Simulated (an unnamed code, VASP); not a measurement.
ZrN in VASP and in the unnamed code

```
Zr N
1.0
    -0.01179    2.29049    2.30129
     2.26053   -0.00951    2.29901
     2.26097    2.28864   -0.00994
Zr N
1 1
Cartesian
  2.2549 2.2848 2.2952
  0.0000 0.0000 0.0000
```

Alike in both runs: task single point; functional PBE; k mesh 8 × 8 × 8; occupations gaussian, width 0.1 eV; no spin polarisation.

```csv
,VASP,unnamed code
version,VASP 6.6.1,unnamed code
potentials or method,"VASP PAW PBE potentials, release 64 (Zr_sv, N), cutoff 600 eV","scalar-relativistic, plane waves, PAW"
valence electrons in the cell,17,17
```

The unnamed code gave:

```
gap on the k mesh at the Fermi level (eV)                     : none
pressure (GPa)                                                : 3.3
traceless stress, the component that is largest in VASP (GPa) : 3.74
```

Q: Which values does VASP return?

A: gap on the k mesh at the Fermi level (eV): none; pressure (GPa): 3.4; traceless stress, the component that is largest in VASP (GPa): 3.77.

A gap of «none» marks a metal or a gap that the smearing closes. With one functional, cell and mesh, what is left measures potentials, basis and numerics. The unnamed code's warnings: stress scf threshold loose.

How long it took:

|  | VASP | unnamed code |
| --- | --- | --- |
| wall time | not given | 9.2 s |
| run on | 1 core | 1 thread |
| processor | Intel Xeon 8259CL | not recorded |
| launch command | `mpirun -np 1 vasp_std > vasp.out` | `dft run input.yaml --threads 1 --pin off --max-ram 1331MiB --backend cpu --events-out ev --progress --plain --runs-dir out` |

Each time is that of a single run on a shared host, so it is rough. A time includes anything else that the run computed. The unnamed code was a development build. These times show the scale of the cost.
